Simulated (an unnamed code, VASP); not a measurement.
**One calculation of Mn2ZnAs2, two programs**

The input INCAR:

```
SYSTEM = Mn2ZnAs2
  PREC = Accurate
  ENCUT = 520
  EDIFF = 1E-6
  ISMEAR = -1
  SIGMA = 0.0768
  LREAL = .FALSE.
  LASPH = .TRUE.
  NELM = 80
  ALGO = Normal
  ISIF = 2
  LWAVE = .FALSE.
  LCHARG = .FALSE.
  GGA = PE
  NBANDS = 32
```

File KPOINTS:

```
regular mesh
0
G
  9 9 5
  0 0 0
```

File POSCAR:

```
Mn2ZnAs2
1.0
    4.1256740000      0.0000000000      0.0000000000
   -2.0628370000      3.5729400000      0.0000000000
    0.0000000000      0.0000000000      6.6147670000
Mn As Zn
2 2 1
Direct
    0.3333000000      0.6667000000      0.3694400000
    0.6667000000      0.3333000000      0.6305600000
    0.3333000000      0.6667000000      0.7679300000
    0.6667000000      0.3333000000      0.2320700000
    0.0000000000      0.0000000000      0.0000000000
```

Input for the unnamed code:

```yaml
crystal:
  lattice:
    - [4.125674, 0.0, 0.0]
    - [-2.062837, 3.57294, 0.0]
    - [0.0, 0.0, 6.614767]
  atoms:
    - { symbol: Mn, position: [0.3333, 0.6667, 0.36944] }
    - { symbol: Mn, position: [0.6667, 0.3333, 0.63056] }
    - { symbol: As, position: [0.3333, 0.6667, 0.76793] }
    - { symbol: As, position: [0.6667, 0.3333, 0.23207] }
    - { symbol: Zn, position: [0.0, 0.0, 0.0] }
  symmetry: { tolerance: 0.0003 }
kpoints:
  mp_grid: { grid: [9, 9, 5], shift: [0, 0, 0] }
  band_path:
    path:
      - [0.0, 0.0, 0.0]
      - [0.5, 1.1e-07, 0.0]
      - [0.33333333, 0.33333344, 0.0]
      - [0.0, 0.0, 0.0]
      - [0.0, 0.0, 0.5]
      - [0.5, 1.1e-07, 0.5]
      - [0.33333333, 0.33333344, 0.5]
      - [0.0, 0.0, 0.5]
      - [0.5, 1.1e-07, 0.5]
      - [0.5, 1.1e-07, 0.0]
      - [0.33333333, 0.33333344, 0.5]
    npoints: 6
magnetization:
  spin_polarized: false
scf:
  occupations: { method: fermi_dirac, width: 0.0768 }
  lower_state_search: "off"
  max_iter: 200
hamiltonian:
  pseudopotentials: { kind: paw }
  xc: pbe
basis:
  ecutwfc: 420
  fft_grid_basis: typed
output:
  forces: true
  stress: true
  eigenvalues: true
  bader: true
  populations: true
  elf: true
  write_potential: true
  volumetric_format: npy
  dos:
    e_range: [-12, 8]
    de: 0.05
    projected: { site_lists: { As: [As], Mn: [Mn], Zn: [Zn] } }
checkpoint:
  read: saved_state
```

Alike in both runs: task single point; functional PBE; k mesh 9 × 9 × 5; occupations fermi-dirac, width 0.0768 eV; no spin polarisation.

|  | VASP | unnamed code |
| --- | --- | --- |
| version | VASP 6.6.1 | unnamed code |
| potentials or method | VASP PAW PBE potentials, release 64 (Mn_pv, As, Zn) | PAW plane waves |
| plane-wave cutoff (eV) | 520 | 420 |
| valence electrons in the cell | 48 | 72 |

The unnamed code gave:

- pressure (GPa): -16.6
- traceless stress, the component that is largest in VASP (GPa): -1.91
- rms of the force components (eV/Å): 0.789

**Question.** What did VASP give for the same quantities?

**Answer.** Pressure (GPa): -16.4; traceless stress, the component that is largest in VASP (GPa): -1.90; rms of the force components (eV/Å): 0.784.

Atom by atom the forces differ by 0.005 eV/Å (rms over components). The functional is the same, so the differences come from potentials, cutoffs and numerics. VASP's potentials hold 48 valence electrons a cell and the unnamed code's 72, so a difference there can come from the potentials and not from the codes. The unnamed code's warnings: structure snapped to symmetry.
